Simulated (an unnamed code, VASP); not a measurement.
## Li2CaSc2: VASP beside the unnamed code

```
Li Ca Sc
1.0
     3.81464    0.00000    0.00000
     0.00000    3.81464    0.00000
     0.00000    0.00000    6.81950
Li Ca Sc
2 1 2
Direct
  0.50000 0.50000 0.00000
  0.00000 0.00000 0.00000
  0.50000 0.50000 0.50000
  0.00000 0.00000 0.31592
  0.00000 0.00000 0.68408
```

Alike in both runs: task relaxation of cell and atoms; functional PBE; k mesh 4 × 4 × 4; occupations gaussian, width 0.1 eV; no spin polarisation.

|  | VASP | unnamed code |
| --- | --- | --- |
| version | VASP 6.6.1 | unnamed code |
| potentials or method | VASP PAW PBE potentials, release 64 (Li_sv, Ca_sv, Sc_sv), cutoff 600 eV | scalar-relativistic, plane waves, PAW |
| valence electrons in the cell | 38 | 38 |

The unnamed code gave:

```
gap on the k mesh at the Fermi level, each at its own relaxed structure (eV) : none
relaxed volume (Å³/atom)                                                     : 25.26
relaxed cell length with the largest relative difference (Å)                 : 11.083
```

**Question.** What did VASP give for the same quantities?

**Answer.** gap on the k mesh at the Fermi level, each at its own relaxed structure (eV): none; relaxed volume (Å³/atom): 24.51; relaxed cell length with the largest relative difference (Å): 10.134.

A gap of «none» marks a metal or a gap that the smearing closes. One of these differences is far larger than is usual between the two programs; its cause wasn't traced.

The k mesh is coarse, so the values compare programs but aren't converged. Noted on VASP's run: the cutoff is short for stress, so the pressure is rough; the volume moved by over 15 %.

How long it took:

- unnamed code: 66 s of wall time on 1 thread of an Intel Xeon Platinum 8488C (Sapphire Rapids), started by `dft run input.yaml --threads 1 --pin off --max-ram 2560MiB --backend cpu --events-out ev --progress --plain --runs-dir out`.

Each time is that of a single run on a shared host, so it is rough. The unnamed code's time covers its whole relaxation, of 21 steps. The unnamed code was a development build.
